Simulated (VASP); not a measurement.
# GaC18 in VASP: single point with PBE

Aim: the single point of GaC18 with PBE.

Everything below comes from runs of VASP 6.6.1. Logs are shortened: lines on timing, memory, paths and dates and some standing lists are left out, and cuts for length are marked.

**1. The cell of the first run**

The cell holds a slab with vacuum, 19 atoms: a = 7.398 Å, b = 7.398 Å, c = 12.000 Å, α = 90.00°, β = 90.00°, γ = 120.00°.

**2. Single point, PBE, collinear spin**

File INCAR:

```
SYSTEM = GaC18
PREC     = Accurate       ! precision mode
ENCUT    = 520            ! plane-wave cutoff, eV
EDIFF    = 1E-7           ! SCF threshold, eV
ISMEAR   = 0              ! smearing method
SIGMA    = 0.05           ! smearing width, eV
LREAL    = Auto         
LASPH    = .True.         ! aspherical terms in the spheres
NELM     = 150            ! most SCF steps
ALGO     = Normal         ! electronic algorithm
ISIF     = 2              ! what is computed and relaxed
LWAVE    = .False.        ! write WAVECAR
LCHARG   = .False.        ! write CHGCAR
ISPIN    = 2              ! spin polarisation
MAGMOM   = 0 0 0 0 0 0 0 0 0 0 0 0 0 0 0 0 0 0 1 ! initial moments
LORBIT   = 11             ! projections on sites
GGA      = PE             ! functional
NBANDS   = 62             ! bands
```

File KPOINTS:

```
regular mesh
0
Gamma
  2 2 1
  0 0 0
```

File POSCAR:

```
GaC18
1.0
    7.3980000000      0.0000000000      0.0000000000
   -3.6990000000      6.4068560000      0.0000000000
    0.0000000000      0.0000000000     12.0000000000
C Ga
18 1
Direct
    0.0019244849     -0.0010904568      0.0821665578
    0.2254621058      0.1106830752      0.0821303592
    0.0026063344      0.3315871961      0.0815293847
    0.2248039423      0.4426873718      0.0815293053
    0.0019181736      0.6635953718      0.0820845761
    0.2254662101      0.7753674889      0.0820634630
    0.3372396752     -0.0010837008      0.0820752154
    0.5591578828      0.1098597256      0.0816970330
    0.3364305365      0.3325868882      0.0817367853
    0.5581558974      0.4426816181      0.0815310855
    0.3364299202      0.6644081928      0.0816979550
    0.5581499817      0.7760341328      0.0815304359
    0.6692499281     -0.0017680759      0.0815290891
    0.8909782051      0.1098595350      0.0817622496
    0.6692543269      0.3315825684      0.0815182477
    0.8909777711      0.4416796600      0.0817025594
    0.6682512217      0.6644074220      0.0817443012
    0.8901524663      0.7753724573      0.0821407627
    0.1145284359      0.8865680296      0.2628300339
```

Potentials or basis: VASP PAW PBE potentials, release 64 (C, Ga_d).

Run with:

```console
cat potpaw_PBE.64/C/POTCAR potpaw_PBE.64/Ga_d/POTCAR > POTCAR
mpirun -np 1 vasp_std > vasp.out
```

OUTCAR:

```text
SYSTEM = GaC18
   PREC = Accurate
   ENCUT = 520
   EDIFF = 1E-7
   ISMEAR = 0
   LREAL = Auto
   LASPH = .True.
   NELM = 150
   ISIF = 2
   ISPIN = 2
   LORBIT = 11
   GGA = PE

 ion  position               nearest neighbor table
   1  0.002  0.999  0.082-  14 1.42  18 1.43   2 1.43
   2  0.225  0.111  0.082-   9 1.42   1 1.43   7 1.43
   3  0.003  0.332  0.082-  16 1.42  14 1.42   4 1.42
   4  0.225  0.443  0.082-  11 1.42   9 1.42   3 1.42
   5  0.002  0.664  0.082-  16 1.42  18 1.43   6 1.43
   6  0.225  0.775  0.082-  11 1.42   5 1.43   7 1.43
[... 10 lines left out ...]
  17  0.668  0.664  0.082-  10 1.42  12 1.42  18 1.42
  18  0.890  0.775  0.082-  17 1.42   1 1.43   5 1.43
  19  0.115  0.887  0.263-

  LATTYP: Found a hexagonal cell.
 ALAT       =     7.3980000000
 C/A-ratio  =     1.6220600162

  Lattice vectors:

 A1 = (   7.3980000000,   0.0000000000,   0.0000000000)
 A2 = (  -3.6990000000,   6.4068560000,   0.0000000000)
 A3 = (   0.0000000000,   0.0000000000,  12.0000000000)

Analysis of symmetry for initial positions (statically):
=====================================================================
 Subroutine PRICEL returns:
 Original cell was already a primitive cell.

 Routine SETGRP: Setting up the symmetry group for a
 hexagonal supercell.

 Subroutine GETGRP returns: Found  1 space group operations
 (whereof  1 operations were pure point group operations)
 out of a pool of 24 trial point group operations.

The static configuration has the point symmetry C_1 .

Analysis of symmetry for dynamics (positions and initial velocities):
=====================================================================
 Subroutine PRICEL returns:
 Original cell was already a primitive cell.

 Routine SETGRP: Setting up the symmetry group for a
 hexagonal supercell.

 Subroutine GETGRP returns: Found  1 space group operations
 (whereof  1 operations were pure point group operations)
 out of a pool of 24 trial point group operations.

The dynamic configuration has the point symmetry C_1 .

Analysis of structural, dynamic, and magnetic symmetry:
=====================================================================
 Subroutine PRICEL returns:
 Original cell was already a primitive cell.

 Routine SETGRP: Setting up the symmetry group for a
 hexagonal supercell.

 Subroutine GETGRP returns: Found  1 space group operations
 (whereof  1 operations were pure point group operations)
 out of a pool of 24 trial point group operations.

The overall configuration has the point symmetry C_1 .

 Subroutine INISYM returns: Found  1 space group operations
 (whereof  1 operations are pure point group operations),
 and found     1 'primitive' translations

----------------------------------------------------------------------------------------

                                     Primitive cell

  volume of cell :     568.7750

  direct lattice vectors                    reciprocal lattice vectors
     7.398000000  0.000000000  0.000000000     0.135171668  0.078041398  0.000000000
    -3.699000000  6.406856000  0.000000000     0.000000000  0.156082796  0.000000000
     0.000000000  0.000000000 12.000000000     0.000000000  0.000000000  0.083333333

  length of vectors
     7.398000000  7.398000054 12.000000000     0.156082797  0.156082796  0.083333333

  position of ions in fractional coordinates (direct lattice)
     0.001924485  0.998909543  0.082166558
     0.225462106  0.110683075  0.082130359
     0.002606334  0.331587196  0.081529385
     0.224803942  0.442687372  0.081529305
     0.001918174  0.663595372  0.082084576
     0.225466210  0.775367489  0.082063463
[... 11 lines left out ...]
     0.890152466  0.775372457  0.082140763
     0.114528436  0.886568030  0.262830034

  ion indices of the primitive-cell ions
   primitive index   ion index
                 1           1
                 2           2
                 3           3
                 4           4
                 5           5
                 6           6
[... 11 lines left out ...]
                18          18
                19          19

----------------------------------------------------------------------------------------

 KPOINTS: regular mesh

Automatic generation of k-mesh.
 Grid dimensions read from file:
 generate k-points for:    2    2    1

 Generating k-lattice:

  Cartesian coordinates                     Fractional coordinates (reciprocal lattice)
     0.067585834  0.039020699  0.000000000     0.500000000  0.000000000  0.000000000
     0.000000000  0.078041398  0.000000000     0.000000000  0.500000000  0.000000000
     0.000000000  0.000000000  0.083333333     0.000000000  0.000000000  1.000000000

  Length of vectors
     0.078041399  0.078041398  0.083333333

  Shift w.r.t. Gamma in fractional coordinates (k-lattice)
     0.000000000  0.000000000  0.000000000

 Subroutine IBZKPT returns following result:
 ===========================================

 Found      4 irreducible k-points:

 Following reciprocal coordinates:
            Coordinates               Weight
  0.000000  0.000000  0.000000      1.000000
  0.500000  0.000000  0.000000      1.000000
  0.000000  0.500000  0.000000      1.000000
  0.500000  0.500000  0.000000      1.000000
   k-points           NKPTS =      4   k-points in BZ     NKDIM =      4   number of bands    NBANDS=     62
   number of dos      NEDOS =    301   number of ions     NIONS =     19
   total plane-waves  NPLWV = 282240
   dimension x,y,z NGX =    56 NGY =   56 NGZ =   90
   dimension x,y,z NGXF=   112 NGYF=  112 NGZF=  180
   ions per type =              18   1
   NGX,Y,Z   is equivalent  to a cutoff of  12.58, 12.58, 12.47 a.u.
   NGXF,Y,Z  is equivalent  to a cutoff of  25.17, 25.17, 24.94 a.u.
 SYSTEM =  GaC18
   PREC   = accura    normal or accurate (medium, high low for compatibility)
   ISTART =      0    job   : 0-new  1-cont  2-samecut
   ICHARG =      2    charge: 1-file 2-atom 10-const
   ISPIN  =      2    spin polarized calculation?
   LNONCOLLINEAR =      F non collinear calculations
   LSORBIT =      F    spin-orbit coupling
   LASPH  =      T    aspherical Exc in radial PAW
   ENCUT  =  520.0 eV  38.22 Ry    6.18 a.u.  13.76 13.76 22.31*2*pi/ulx,y,z
   NELM   =    150;   NELMIN=  2; NELMDL= -5     # of ELM steps
   EDIFF  = 0.1E-06   stopping-criterion for ELM
   LREAL  =      T    real-space projection
   EDIFFG = 0.1E-05   stopping-criterion for IOM
   NSW    =      0    number of steps for IOM
   IBRION =     -1    ionic relax: 0-MD 1-quasi-New 2-CG
   NFREE  =      0    steps in history (QN), initial steepest desc. (CG)
   ISIF   =      2    stress and relaxation
   ISYM   =      2    0-nonsym 1-usesym 2-fastsym
   POTIM  = 0.5000    time-step for ionic-motion
   TEBEG  =    0.0;   TEEND  =   0.0 temperature during run
   PSTRESS=    0.0 pullay stress
   NELECT =      85.0000    total number of electrons
   NUPDOWN=      -1.0000    fix difference up-down
   EMIN   =  10.00;   EMAX   =-10.00  energy-range for DOS
   EFERMI =   0.00;   METHOD = LEGACY
   ISMEAR =     0;   SIGMA  =   0.05  broadening in eV -4-tet -1-fermi 0-gaus
   EFERMI_NEDOS =   21; number of points for ismear=-14 and -15
   IALGO  =     38    algorithm
   IMIX   =      4    mixing-type and parameters
     AMIX     =   0.40;   BMIX     =  1.00
     AMIX_MAG =   1.60;   BMIX_MAG =  1.00
  volume/ion in A,a.u.               =      29.94       202.01
  Fermi-wavevector in a.u.,A,eV,Ry     =   0.868762  1.641723 10.268969  0.754748
  Thomas-Fermi vector in A             =   1.987487
   LORBIT       =     11    0 simple, 1 ext, 2 COOP (PROOUT), +10 PAW based schemes
   GGA     = PE    functional components
   LHFCALC =     F    Hartree Fock is set to
   AEXX    =    0.0000 exact exchange contribution
   IVDW    =     0    specifies the selected vdW correction
   LEPSILON=     F    determine dielectric tensor
   LRPA    =     F    only Hartree local field effects (RPA)
 spin polarized calculation
 Gauss-broadening in eV      SIGMA  =   0.05
  energy-cutoff  :      520.00
  volume of cell :      568.78
 maximum number of plane-waves:     15363
 NGX is ok and might be reduce to    56

 number of electron      84.9999998 magnetization      -0.0000118

 number of electron      84.9999998 magnetization       0.0000029

 Free energy of the ion-electron system (eV)
  ---------------------------------------------------
  ext. energy  EPLUGINS =         0.00000000
  ---------------------------------------------------
  free energy    TOTEN  =      -167.37522455 eV

  energy without entropy =     -167.37522455  energy(sigma->0) =     -167.37522455

 E-fermi :  -0.8509     XC(G=0):  -4.1182

 val. band max:       -1.1092236594   @ k =   0.0000   0.0000   0.0000
 cond. band min:       0.3706425457   @ k =   0.5000   0.5000   0.0000
 fundamental gap:      1.4798662052
 Fermi energy:        -0.8509022911

 spin component 1

 k-point     1 :       0.0000    0.0000    0.0000
  band No.  band energies     occupation
      1     -20.6006      1.00000
      2     -18.2216      1.00000
      3     -18.0763      1.00000
      4     -18.0763      1.00000
      5     -17.8678      1.00000
      6     -17.8678      1.00000
[... 46 lines left out ...]
     53       3.6778      0.00000
     54       3.9218      0.00000
[... 169 lines left out ...]
     53       3.8550      0.00000
     54       3.8984      0.00000
 Fermi energy:        -0.8509022911

 spin component 2

 k-point     1 :       0.0000    0.0000    0.0000
  band No.  band energies     occupation
      1     -20.6006      1.00000
      2     -18.2216      1.00000
      3     -18.0763      1.00000
      4     -18.0763      1.00000
      5     -17.8678      1.00000
      6     -17.8678      1.00000
[... 46 lines left out ...]
     53       3.6778      0.00000
     54       3.9218      0.00000
[... 169 lines left out ...]
     53       3.8550      0.00000
     54       3.8986      0.00000
 [bands above 54 left out]

------------------------ aborting loop because EDIFF is reached ----------------------------------------

  FORCE on cell =-STRESS in cart. coord.  units (eV):
  Direction    XX          YY          ZZ          XY          YZ          ZX
  --------------------------------------------------------------------------------------
  -------------------------------------------------------------------------------------
  Total        5.2542315      5.2625577     -0.0885147     -0.0075963      0.0030119     -0.0100026
  in kB       14.8005976     14.8240515     -0.2493362     -0.0213980      0.0084841     -0.0281761
  external PRESSURE =       9.7917710 kB  Pullay stress =       0.0000000 kB

 VOLUME and BASIS-vectors are now :
 -----------------------------------------------------------------------------
  energy-cutoff  :      520.00
  volume of cell :      568.78
      direct lattice vectors                 reciprocal lattice vectors
     7.398000000  0.000000000  0.000000000     0.135171668  0.078041398  0.000000000
    -3.699000000  6.406856000  0.000000000     0.000000000  0.156082796  0.000000000
     0.000000000  0.000000000 12.000000000     0.000000000  0.000000000  0.083333333

 POSITION                                       TOTAL-FORCE (eV/Angst)
 -----------------------------------------------------------------------------------
     -3.68073      6.39987      0.98600         0.001017      0.003039     -0.001630
      1.25855      0.70913      0.98556         0.002377     -0.002206     -0.002407
     -1.20726      2.12443      0.97835        -0.004901     -0.003786      0.001398
      0.02560      2.83623      0.97835         0.006163      0.003173     -0.003024
     -2.44045      4.25156      0.98501         0.002431     -0.004763     -0.000792
     -1.20009      4.96767      0.98476         0.002984     -0.000103     -0.002448
[... 11 lines left out ...]
      3.71725      4.96770      0.98569        -0.000288      0.001056     -0.005817
     -2.43213      5.68011      3.15396        -0.004717      0.002172      0.020763
 -----------------------------------------------------------------------------------
    total drift:                               -0.002694     -0.003551      0.013474

  FREE ENERGIE OF THE ION-ELECTRON SYSTEM (eV)
  ---------------------------------------------------
  free  energy   TOTEN  =      -167.3752245530 eV

  energy  without entropy=     -167.3752245530  energy(sigma->0) =     -167.37522455

 total charge

# of ion       s       p       d       tot
------------------------------------------
    1        0.861   1.786   0.000   2.647
    2        0.861   1.786   0.000   2.647
    3        0.862   1.795   0.000   2.656
    4        0.862   1.795   0.000   2.656
    5        0.861   1.786   0.000   2.647
    6        0.861   1.786   0.000   2.647
[... 11 lines left out ...]
   18        0.861   1.786   0.000   2.647
   19        1.220   0.246   9.946  11.412
--------------------------------------------------
tot         16.718  32.537   9.946  59.201

 magnetization (x)

# of ion       s       p       d       tot
------------------------------------------
    1       -0.000  -0.000   0.000  -0.000
    2       -0.000   0.000   0.000   0.000
    3       -0.000  -0.000   0.000  -0.000
    4       -0.000  -0.000   0.000  -0.000
    5       -0.000  -0.000   0.000  -0.000
    6       -0.000   0.000   0.000  -0.000
[... 11 lines left out ...]
   18       -0.000   0.000   0.000   0.000
   19       -0.000  -0.000  -0.000  -0.000
--------------------------------------------------
tot         -0.000  -0.000  -0.000  -0.000
```

Run time: 9.6 min. Hardware: 1 thread of Intel Xeon Platinum 8375C at 2.90GHz (Ice Lake), shared host; peak memory 0.88 GiB.

Results:

* Free energy: -167.3752 eV
* Largest force: 0.021 eV/Å
* Net moment: 0.00 μB per cell
* Valence electrons inside the program's atomic spheres: C 2.65, 2.66 (each value once); Ga 11.41

Forces on the atoms (eV/Å):
```
C    0.001  0.003 -0.002
C    0.002 -0.002 -0.002
C   -0.005 -0.004  0.001
C    0.006  0.003 -0.003
C    0.002 -0.005 -0.001
C    0.003  0.000 -0.002
C    0.002  0.000 -0.005
C   -0.004 -0.001  0.000
C   -0.001  0.006 -0.001
C   -0.004  0.003 -0.002
C    0.004 -0.003 -0.001
C    0.003 -0.004 -0.001
C   -0.002  0.006  0.002
C    0.000 -0.003  0.001
C    0.004 -0.003 -0.001
C   -0.002  0.004  0.003
C   -0.006 -0.003 -0.001
C    0.000  0.001 -0.006
Ga  -0.005  0.002  0.021
```

Caveat: the k points lie up to 0.49 Å⁻¹ apart; there is no dipole correction, which matters where the two faces differ.
